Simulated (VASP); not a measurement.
**FeO: single point with PBE**

The system is FeO.

```
Fe O
1.0
     0.00000    2.19767    2.19767
     2.19767    0.00000    2.19767
     2.19767    2.19767    0.00000
Fe O
1 1
Cartesian
  0.0000 0.0000 0.0000
  2.1977 2.1977 2.1977
```

```
Program             : VASP 6.6.1
Task                : single point
Functional          : PBE
Potentials or basis : VASP PAW PBE potentials, release 64 (Fe_sv, O_h)
Cutoff              : 1340 eV
k mesh              : 11 × 11 × 11
Occupations         : fermi-dirac, width 0.05 eV
Spin                : collinear spin, ferromagnetic start
Starting moments    : [3.0, 0.0] μB
```

* Pressure: -10.2 GPa
* Band gap on the k mesh: zero (filled and empty bands overlap)
* Net moment: 4.00 μB per cell
* Site moments: Fe +3.48; O +0.22 μB
* Valence electrons inside the program's atomic spheres: Fe 13.60; O 3.33

Levels at points of the mesh, in eV from the Fermi level:
Spin up:
```
           k point  band 11  band 12  band 13  band 14  band 15  band 16
(0.00, 0.00, 0.00)    -3.67    -3.67    -3.67    -0.30    15.04    16.47
```
Spin down:
```
           k point  band 7  band 8  band 9  band 10  band 11  band 12
(0.00, 0.00, 0.00)   -3.15   -3.15   -0.66    -0.66    -0.66     0.24
```

It took 3.1 min on 1 thread of Intel(R) Xeon(R) Platinum 8488C (Sapphire Rapids), with other jobs on the host, peak memory 0.39 GiB.

Caveat: the cell stands under tension; a cell with one magnetic atom can't hold antiferromagnetic order, which such compounds often take; semilocal functionals often make such compounds metallic where correlation or magnetic order opens a gap, which also shifts bond lengths. With open d or f shells a metallic result of PBE can be an artefact of self-interaction; +U or a hybrid may open a gap.
